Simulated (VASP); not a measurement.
# InSe (R3m) in VASP: notebook

Runs on InSe. Level: PBE+D3(BJ). Tasks: single point, relaxation of shape and atoms at fixed volume.

All numbers are computed with VASP 6.6.1; they aren't measurements. Logs are shortened: lines on timing, memory, paths and dates and some standing lists are left out, and cuts for length are marked.

### Step 1. The cell of the first run

The structure is trigonal, space group R3m (No. 160). Conventional cell: a = 3.891 Å, b = 3.891 Å, c = 23.616 Å, α = 90.00°, β = 90.00°, γ = 120.00°. In (site symmetry 3m) has 3 Se at 2.61 Å and 1 In at 2.71 Å within 3.4 Å. Within 3.4 Å of In (site symmetry 3m) lie 3 Se at 2.60 Å and 1 In at 2.71 Å. Within 3.4 Å of Se (site symmetry 3m) lie 3 In at 2.61 Å and 3 Se at 3.37 Å. Se (site symmetry 3m) has 3 In at 2.60 Å and 3 Se at 3.37 Å within 3.4 Å.

### Step 2. Single point, PBE+D3(BJ) (25.80 Å³/atom)

INCAR

```
PREC = Accurate ; ENCUT = 520
EDIFF = 1E-6 ; ISMEAR = 0
SIGMA = 0.05 ; LREAL = False
LASPH = True ; NELM = 60
ALGO = Normal ; ISIF = 2
LWAVE = False ; LCHARG = False
GGA = PE ; IVDW = 12
NBANDS = 27
```

KPOINTS

```
Automatic mesh
0
Gamma
  12 12 12
```

POSCAR

```
InSe
1.0
    1.9453731939      1.1231617372      7.8720887545
   -1.9453731939      1.1231617372      7.8720887545
    0.0000000000     -2.2463234743      7.8720887545
In Se
2 2
Direct
   -0.0016971310     -0.0016971310     -0.0016971310
    0.1132107535      0.1132107535      0.1132107535
    0.6087926201      0.6087926201      0.6087926201
    0.8356937573      0.8356937573      0.8356937573
```

Potentials or basis: VASP PAW PBE potentials, release 64 (In_d, Se).

Started as:

```
$ cat potpaw_PBE.64/In_d/POTCAR potpaw_PBE.64/Se/POTCAR > POTCAR
$ mpirun -np 1 vasp_std > vasp.out
```

OUTCAR:

```text
PREC = Accurate
   ENCUT = 520
   EDIFF = 1E-6
   ISMEAR = 0
   LREAL = False
   LASPH = True
   NELM = 60
   ISIF = 2
   GGA = PE
   IVDW = 12
 IVDW          = 12

 ion  position               nearest neighbor table
   1  0.998  0.998  0.998-   3 2.61   3 2.61   3 2.61   2 2.71
   2  0.113  0.113  0.113-   4 2.60   4 2.60   4 2.60   1 2.71
   3  0.609  0.609  0.609-   1 2.61   1 2.61   1 2.61
   4  0.836  0.836  0.836-   2 2.60   2 2.60   2 2.60

  LATTYP: Found a trigonal (rhomboedric) cell.
 ALAT       =     8.1863148309
 COS(alpha) =     0.8870570923

  Lattice vectors:

 A1 = (   1.9453731939,   1.1231617372,   7.8720887545)
 A2 = (  -1.9453731939,   1.1231617372,   7.8720887545)
 A3 = (   0.0000000000,  -2.2463234743,   7.8720887545)

Analysis of symmetry for initial positions (statically):
=====================================================================
 Subroutine PRICEL returns:
 Original cell was already a primitive cell.

 Routine SETGRP: Setting up the symmetry group for a
 trigonal (rhombohedral) supercell.

 Subroutine GETGRP returns: Found  6 space group operations
 (whereof  6 operations were pure point group operations)
 out of a pool of 12 trial point group operations.

The static configuration has the point symmetry C_3v.

Analysis of symmetry for dynamics (positions and initial velocities):
=====================================================================
 Subroutine PRICEL returns:
 Original cell was already a primitive cell.

 Routine SETGRP: Setting up the symmetry group for a
 trigonal (rhombohedral) supercell.

 Subroutine GETGRP returns: Found  6 space group operations
 (whereof  6 operations were pure point group operations)
 out of a pool of 12 trial point group operations.

The dynamic configuration has the point symmetry C_3v.

 Subroutine INISYM returns: Found  6 space group operations
 (whereof  6 operations are pure point group operations),
 and found     1 'primitive' translations

----------------------------------------------------------------------------------------

                                     Primitive cell

  volume of cell :     103.2016

  direct lattice vectors                    reciprocal lattice vectors
     1.945373194  1.123161737  7.872088755     0.257020093  0.148390620  0.042343696
    -1.945373194  1.123161737  7.872088755    -0.257020093  0.148390620  0.042343696
     0.000000000 -2.246323474  7.872088755     0.000000000 -0.296781240  0.042343696

  length of vectors
     8.186314831  8.186314831  8.186314831     0.299786746  0.299786746  0.299786746

  position of ions in fractional coordinates (direct lattice)
     0.998302869  0.998302869  0.998302869
     0.113210753  0.113210753  0.113210753
     0.608792620  0.608792620  0.608792620
     0.835693757  0.835693757  0.835693757

  ion indices of the primitive-cell ions
   primitive index   ion index
                 1           1
                 2           2
                 3           3
                 4           4

----------------------------------------------------------------------------------------

 KPOINTS: Automatic mesh

Automatic generation of k-mesh.
 Grid dimensions read from file:
 generate k-points for:   12   12   12

 Generating k-lattice:

  Cartesian coordinates                     Fractional coordinates (reciprocal lattice)
     0.021418341  0.012365885  0.003528641     0.083333333  0.000000000 -0.000000000
    -0.021418341  0.012365885  0.003528641     0.000000000  0.083333333 -0.000000000
     0.000000000 -0.024731770  0.003528641     0.000000000  0.000000000  0.083333333

  Length of vectors
     0.024982229  0.024982229  0.024982229

  Shift w.r.t. Gamma in fractional coordinates (k-lattice)
     0.000000000  0.000000000  0.000000000

 Subroutine IBZKPT returns following result:
 ===========================================

 Found    189 irreducible k-points:

 Following reciprocal coordinates:
            Coordinates               Weight
  0.000000  0.000000  0.000000      1.000000
  0.083333 -0.000000  0.000000      6.000000
  0.166667 -0.000000  0.000000      6.000000
  0.250000 -0.000000  0.000000      6.000000
  0.333333 -0.000000  0.000000      6.000000
  0.416667 -0.000000  0.000000      6.000000
[... 16 lines left out ...]
  0.500000  0.166667  0.000000     12.000000
 -0.416667  0.166667  0.000000     12.000000
 [... further k-points ...]
   k-points           NKPTS =    189   k-points in BZ     NKDIM =    189   number of bands    NBANDS=     27
   number of dos      NEDOS =    301   number of ions     NIONS =      4
   total plane-waves  NPLWV = 262144
   dimension x,y,z NGX =    64 NGY =   64 NGZ =   64
   dimension x,y,z NGXF=   128 NGYF=  128 NGZF=  128
   ions per type =               2   2
   NGX,Y,Z   is equivalent  to a cutoff of  13.00, 13.00, 13.00 a.u.
   NGXF,Y,Z  is equivalent  to a cutoff of  25.99, 25.99, 25.99 a.u.
 SYSTEM =  unknown system
   PREC   = accura    normal or accurate (medium, high low for compatibility)
   ISTART =      0    job   : 0-new  1-cont  2-samecut
   ICHARG =      2    charge: 1-file 2-atom 10-const
   ISPIN  =      1    spin polarized calculation?
   LNONCOLLINEAR =      F non collinear calculations
   LSORBIT =      F    spin-orbit coupling
   LASPH  =      T    aspherical Exc in radial PAW
   ENCUT  =  520.0 eV  38.22 Ry    6.18 a.u.  15.22 15.22 15.22*2*pi/ulx,y,z
   NELM   =     60;   NELMIN=  2; NELMDL= -5     # of ELM steps
   EDIFF  = 0.1E-05   stopping-criterion for ELM
   LREAL  =      F    real-space projection
   EDIFFG = 0.1E-04   stopping-criterion for IOM
   NSW    =      0    number of steps for IOM
   IBRION =     -1    ionic relax: 0-MD 1-quasi-New 2-CG
   NFREE  =      0    steps in history (QN), initial steepest desc. (CG)
   ISIF   =      2    stress and relaxation
   ISYM   =      2    0-nonsym 1-usesym 2-fastsym
   POTIM  = 0.5000    time-step for ionic-motion
   TEBEG  =    0.0;   TEEND  =   0.0 temperature during run
   PSTRESS=    0.0 pullay stress
   NELECT =      38.0000    total number of electrons
   NUPDOWN=      -1.0000    fix difference up-down
   EMIN   =  10.00;   EMAX   =-10.00  energy-range for DOS
   EFERMI =   0.00;   METHOD = LEGACY
   ISMEAR =     0;   SIGMA  =   0.05  broadening in eV -4-tet -1-fermi 0-gaus
   EFERMI_NEDOS =   21; number of points for ismear=-14 and -15
   IALGO  =     38    algorithm
   IMIX   =      4    mixing-type and parameters
     AMIX     =   0.40;   BMIX     =  1.00
     AMIX_MAG =   1.60;   BMIX_MAG =  1.00
  volume/ion in A,a.u.               =      25.80       174.11
  Fermi-wavevector in a.u.,A,eV,Ry     =   1.173385  2.217376 18.732942  1.376832
  Thomas-Fermi vector in A             =   2.309799
   LORBIT       =      0    0 simple, 1 ext, 2 COOP (PROOUT), +10 PAW based schemes
   GGA     = PE    functional components
   LHFCALC =     F    Hartree Fock is set to
   AEXX    =    0.0000 exact exchange contribution
   IVDW    =    12    specifies the selected vdW correction
   LEPSILON=     F    determine dielectric tensor
   LRPA    =     F    only Hartree local field effects (RPA)
 non-spin polarized calculation
 Gauss-broadening in eV      SIGMA  =   0.05
  energy-cutoff  :      520.00
  volume of cell :      103.20
 maximum number of plane-waves:      2822
 NGX is ok and might be reduce to    64

 number of electron      38.0000002 magnetization

 Free energy of the ion-electron system (eV)
  ---------------------------------------------------
  ext. energy  EPLUGINS =         0.00000000
  ---------------------------------------------------
  free energy    TOTEN  =       -13.77738865 eV

  energy without entropy =      -13.77738865  energy(sigma->0) =      -13.77738865

 E-fermi :   5.6359     XC(G=0):  -9.5501

 val. band max:        5.4388806100   @ k =   0.5000   0.5000   0.4167
 cond. band min:       6.0526972609   @ k =   0.5000   0.5000   0.5000
 fundamental gap:      0.6138166509
 Fermi energy:         5.6359097043

 k-point     1 :       0.0000    0.0000    0.0000
  band No.  band energies     occupation
      1      -9.6060      2.00000
      2      -9.3761      2.00000
      3      -9.3761      2.00000
      4      -9.2673      2.00000
      5      -9.2673      2.00000
      6      -9.2631      2.00000
[... 19 lines left out ...]
     26      11.0261      0.00000
     27      13.5713      0.00000

 k-point     2 :       0.0833   -0.0000    0.0000
  band No.  band energies     occupation
      1      -9.6055      2.00000
      2      -9.4301      2.00000
      3      -9.3751      2.00000
      4      -9.3030      2.00000
      5      -9.2662      2.00000
      6      -9.2610      2.00000
[... 19 lines left out ...]
     26      11.2190      0.00000
     27      13.4198      0.00000

 k-point     3 :       0.1667   -0.0000    0.0000
  band No.  band energies     occupation
      1      -9.6136      2.00000
      2      -9.5190      2.00000
      3      -9.3867      2.00000
      4      -9.3735      2.00000
      5      -9.2736      2.00000
      6      -9.2442      2.00000
[... 19 lines left out ...]
     26      11.6244      0.00000
     27      12.5664      0.00000

 k-point     4 :       0.2500   -0.0000    0.0000
  band No.  band energies     occupation
      1      -9.6647      2.00000
      2      -9.5530      2.00000
      3      -9.4787      2.00000
      4      -9.3735      2.00000
      5      -9.2836      2.00000
      6      -9.2211      2.00000
[... 19 lines left out ...]
     26      11.9631      0.00000
     27      12.4658      0.00000

 k-point     5 :       0.3333   -0.0000    0.0000
  band No.  band energies     occupation
      1      -9.7269      2.00000
      2      -9.5608      2.00000
      3      -9.5465      2.00000
      4      -9.3753      2.00000
      5      -9.2933      2.00000
      6      -9.1970      2.00000
[... 19 lines left out ...]
     26      12.1693      0.00000
     27      12.6887      0.00000

 k-point     6 :       0.4167   -0.0000    0.0000
  band No.  band energies     occupation
      1      -9.7674      2.00000
      2      -9.6075      2.00000
      3      -9.5451      2.00000
      4      -9.3772      2.00000
      5      -9.3004      2.00000
      6      -9.1799      2.00000
[... 444 lines left out ...]
      1      -9.6842      2.00000
      2      -9.5558      2.00000
      3      -9.5192      2.00000
      4      -9.3811      2.00000
      5      -9.2798      2.00000
      6      -9.2184      2.00000
[... 19 lines left out ...]
     26      11.9366      0.00000
     27      12.6907      0.00000

 k-point    22 :       0.4167    0.1667    0.0000
  band No.  band energies     occupation
      1      -9.7296      2.00000
      2      -9.5854      2.00000
      3      -9.5453      2.00000
      4      -9.3882      2.00000
      5      -9.2822      2.00000
      6      -9.2039      2.00000
[... 19 lines left out ...]
     26      12.2731      0.00000
     27      12.6557      0.00000

 k-point    23 :       0.5000    0.1667    0.0000
  band No.  band energies     occupation
      1      -9.7604      2.00000
      2      -9.6217      2.00000
      3      -9.5423      2.00000
      4      -9.3939      2.00000
      5      -9.2840      2.00000
      6      -9.1930      2.00000
[... 19 lines left out ...]
     26      12.4235      0.00000
     27      13.1429      0.00000

 k-point    24 :      -0.4167    0.1667    0.0000
  band No.  band energies     occupation
      1      -9.7729      2.00000
      2      -9.6323      2.00000
      3      -9.5410      2.00000
      4      -9.3960      2.00000
      5      -9.2847      2.00000
      6      -9.1889      2.00000
[... 19 lines left out ...]
     26      12.5268      0.00000
     27      13.4146      0.00000

 [... further k-points ...]

------------------------ aborting loop because EDIFF is reached ----------------------------------------

 Edisp (eV)   -1.37844

 E8    (eV) :    -0.6329

  FORCE on cell =-STRESS in cart. coord.  units (eV):
  Direction    XX          YY          ZZ          XY          YZ          ZX
  --------------------------------------------------------------------------------------
  -------------------------------------------------------------------------------------
  Total       3.42338     3.42338     3.41853     0.00000     0.00000     0.00000
  in kB      53.14706    53.14706    53.07181     0.00000     0.00000     0.00000
  external pressure =       53.12 kB  Pullay stress =        0.00 kB

 VOLUME and BASIS-vectors are now :
 -----------------------------------------------------------------------------
  energy-cutoff  :      520.00
  volume of cell :      103.20
      direct lattice vectors                 reciprocal lattice vectors
     1.945373194  1.123161737  7.872088755     0.257020093  0.148390620  0.042343696
    -1.945373194  1.123161737  7.872088755    -0.257020093  0.148390620  0.042343696
     0.000000000 -2.246323474  7.872088755     0.000000000 -0.296781240  0.042343696

 POSITION                                       TOTAL-FORCE (eV/Angst)
 -----------------------------------------------------------------------------------
      0.00000      0.00000     23.57619         0.000000      0.000000      0.016583
      0.00000      0.00000      2.67362         0.000000     -0.000000     -0.016754
      0.00000      0.00000     14.37741         0.000000     -0.000000     -0.017085
      0.00000      0.00000     19.73597         0.000000      0.000000      0.017256
 -----------------------------------------------------------------------------------
    total drift:                               -0.000000      0.000000      0.000271

  FREE ENERGIE OF THE ION-ELECTRON SYSTEM (eV)
  ---------------------------------------------------
  free  energy   TOTEN  =       -15.1558273893 eV

  energy  without entropy=      -15.1558273893  energy(sigma->0) =      -15.15582739
```

Wall time 29 min (1 thread of Intel Xeon Platinum 8259CL at 2.50GHz (Skylake/Cascade Lake), shared host); peak memory 0.83 GiB.

Results:

```yaml
Free_energy: -15.1558 eV
Pressure: 5.3 GPa
Largest_force: 0.017 eV/Å
Band_gap_on_the_k_mesh: 0.61 eV (least direct gap 0.64 eV)
Dispersion_energy_per_atom: -0.345 eV
```

Forces on the atoms (eV/Å):
```
In   0.000  0.000  0.017
In   0.000  0.000 -0.017
Se   0.000  0.000 -0.017
Se   0.000  0.000  0.017
```

Caveat: the cell stands under pressure; spin-orbit coupling is left out, which moves the levels of the heavy elements.

### Step 3. Single point, PBE+D3(BJ) (26.97 Å³/atom)

This run uses another cell than the first one, of 26.97 Å³/atom.

INCAR

```
PREC = Accurate
ENCUT = 520
EDIFF = 1E-6
ISMEAR = 0
SIGMA = 0.05
LREAL = False
LASPH = True
NELM = 60
ALGO = Normal
ISIF = 2
LWAVE = False
LCHARG = False
GGA = PE
IVDW = 12
NBANDS = 27
```

KPOINTS

```
regular mesh
0
Gamma
  12 12 12
```

POSCAR

```
InSe
1.0
    1.9744362317      1.1399412899      7.9894110853
   -1.9744362317      1.1399412899      7.9894110853
    0.0000000000     -2.2798825797      7.9894110854
In Se
2 2
Direct
   -0.0015256409     -0.0015256409     -0.0015256409
    0.1129814441      0.1129814441      0.1129814441
    0.6105371797      0.6105371797      0.6105371797
    0.8340070170      0.8340070170      0.8340070170
```

Potentials or basis: VASP PAW PBE potentials, release 64 (In_d, Se).

Started as:

```
$ cat potpaw_PBE.64/In_d/POTCAR potpaw_PBE.64/Se/POTCAR > POTCAR
$ mpirun -np 1 vasp_std > vasp.out
```

Wall time 30 min (1 thread of Intel Xeon Platinum 8259CL at 2.50GHz (Skylake/Cascade Lake), shared host); peak memory 0.85 GiB.

It converged, with:

```yaml
Free_energy: -15.2761 eV
Pressure: 3.0 GPa
Largest_force: 0.016 eV/Å
Band_gap_on_the_k_mesh: 0.46 eV
Dispersion_energy_per_atom: -0.329 eV
```

Forces in eV/Å, atoms in the order of the input:
```
In   0.000  0.000  0.016
In   0.000  0.000 -0.016
Se   0.000  0.000 -0.016
Se   0.000  0.000  0.016
```

Levels at points of the mesh, in eV from the valence-band top:
| k point | band 17 | band 18 | band 19 | band 20 | band 21 | band 22 |
| --- | --- | --- | --- | --- | --- | --- |
| (0.00, 0.00, 0.00) | -1.48 | -1.17 | -1.17 | 2.12 | 2.26 | 4.39 |
| (0.50, 0.00, 0.00) | -2.60 | -2.18 | -1.73 | 0.94 | 2.14 | 3.68 |
| (0.50, 0.50, 0.00) | -2.76 | -1.97 | -1.59 | 0.95 | 2.10 | 3.15 |
| (0.50, 0.50, 0.50) | -1.09 | -1.09 | 0.00 | 0.46 | 2.37 | 4.23 |

Caveat: the cell stands under pressure; spin-orbit coupling is left out, which moves the levels of the heavy elements. A k mesh can miss the band edges.

### Step 4. Relaxation of shape and atoms at fixed volume, PBE+D3(BJ) (23.45 Å³/atom)

This run uses another cell than the first one, of 23.45 Å³/atom.

INCAR

```
ALGO = Normal
EDIFF = 1E-7
EDIFFG = -0.01
ENCUT = 600
GGA = PE
IBRION = 2
ISIF = 4
ISMEAR = 0
IVDW = 12
LASPH = True
LCHARG = False
LREAL = False
LWAVE = False
NELM = 60
NSW = 60
PREC = Accurate
SIGMA = 0.05
```

KPOINTS

```
k-points
0
Gamma
  12 12 12
```

POSCAR

```
InSe
1.0
    1.8815211048      1.0862967163      7.6504144503
   -1.8815211048      1.0862967163      7.6504144503
    0.0000000000     -2.1725934326      7.6504144503
In Se
2 2
Direct
   -0.0016607889     -0.0016607889     -0.0016607889
    0.1132345433      0.1132345433      0.1132345433
    0.6072124105      0.6072124105      0.6072124105
    0.8372138350      0.8372138350      0.8372138350
```

Started as:

```
$ cat potpaw_PBE.64/In_d/POTCAR potpaw_PBE.64/Se/POTCAR > POTCAR
$ mpirun -np 1 vasp_std > vasp.out
```

It took 2.4 h on 1 thread of Oxide Virtual Turin-like, shared host; peak memory 0.89 GiB.

The run converged. Its results:

```yaml
Free_energy: -14.6630 eV
Energy_gained_by_relaxing: 4.1 meV/atom
Ionic_steps: 9
Pressure_after_relaxing: 12.1 GPa
Largest_force_after_relaxing: 0.006 eV/Å
Band_gap_on_the_k_mesh: 0.68 eV (least direct gap 1.12 eV)
Dispersion_energy_per_atom: -0.381 eV
```

Forces on the atoms (eV/Å):
```
In   0.000  0.000 -0.006
In   0.000  0.000  0.005
Se   0.000  0.000 -0.004
Se   0.000  0.000  0.004
```

Step by step:
| step | energy change (eV) | largest force (eV/Å) | pressure (GPa) | volume (Å³) |
| --- | --- | --- | --- | --- |
| 1 | 0.0000 | 0.4210 | 13.18 | 93.82 |
| 2 | -0.0125 | 0.1671 | 12.39 | 93.82 |
| 3 | -0.0126 | 0.2004 | 12.33 | 93.82 |
| 4 | -0.0163 | 0.0097 | 12.01 | 93.82 |
| 5 | -0.0164 | 0.0225 | 12.04 | 93.82 |
| 6 | -0.0164 | 0.0111 | 12.05 | 93.82 |
| 7 | -0.0165 | 0.0161 | 12.07 | 93.82 |
| 8 | -0.0165 | 0.0116 | 12.05 | 93.82 |
| 9 | -0.0165 | 0.0057 | 12.06 | 93.82 |

Final structure:
```yaml
crystal:
  lattice:
    - [1.87542, 1.08277, 7.70028]
    - [-1.87542, 1.08277, 7.70028]
    - [0.00000, -2.16555, 7.70028]
  atoms:
    - { symbol: In, position: [0.99860, 0.99860, 0.99860] }
    - { symbol: In, position: [0.11303, 0.11303, 0.11303] }
    - { symbol: Se, position: [0.60572, 0.60572, 0.60572] }
    - { symbol: Se, position: [0.83865, 0.83865, 0.83865] }
```

Levels at points of the mesh, in eV from the valence-band top:
| k point | band 17 | band 18 | band 19 | band 20 | band 21 | band 22 |
| --- | --- | --- | --- | --- | --- | --- |
| (0.00, 0.00, 0.00) | -1.49 | -0.89 | -0.89 | 2.82 | 3.13 | 4.41 |
| (0.50, 0.00, 0.00) | -2.87 | -2.03 | -1.90 | 0.68 | 2.52 | 3.69 |
| (0.50, 0.50, 0.00) | -3.03 | -1.84 | -1.76 | 0.76 | 2.40 | 2.84 |
| (0.50, 0.50, 0.50) | -0.80 | -0.80 | -0.13 | 0.99 | 3.14 | 4.62 |

Caveat: spin-orbit coupling is left out, which moves the levels of the heavy elements.

### Step 5. Overview

| task | cell | cutoff (eV) | gap on the mesh (eV) | pressure (GPa) | largest force (eV/Å) |
| --- | --- | --- | --- | --- | --- |
| single point | a = 8.186 Å, angles 27.5°, 4 atoms, atomic positions A | 520 | 0.61 | 5.3 | 0.02 |
| single point | a = 8.308 Å, angles 27.5°, 4 atoms, atomic positions B | 520 | 0.46 | 3.0 | 0.02 |
| relaxation of shape and atoms at fixed volume | relaxed from a = 7.953 Å, angles 27.4°, 4 atoms, atomic positions C | 600 | 0.68 | 12.1 | 0.01 |

Alike in all rows: level PBE+D3(BJ); potentials or basis VASP PAW PBE potentials, release 64 (In_d, Se); no spin polarisation; k mesh 12 × 12 × 12; smearing gaussian 0.05 eV.

Caveats: spin-orbit coupling is left out, which moves the levels of the heavy elements; the cell stands under pressure (at least some runs).

Absolute energies hang on the potentials; compare differences alone.
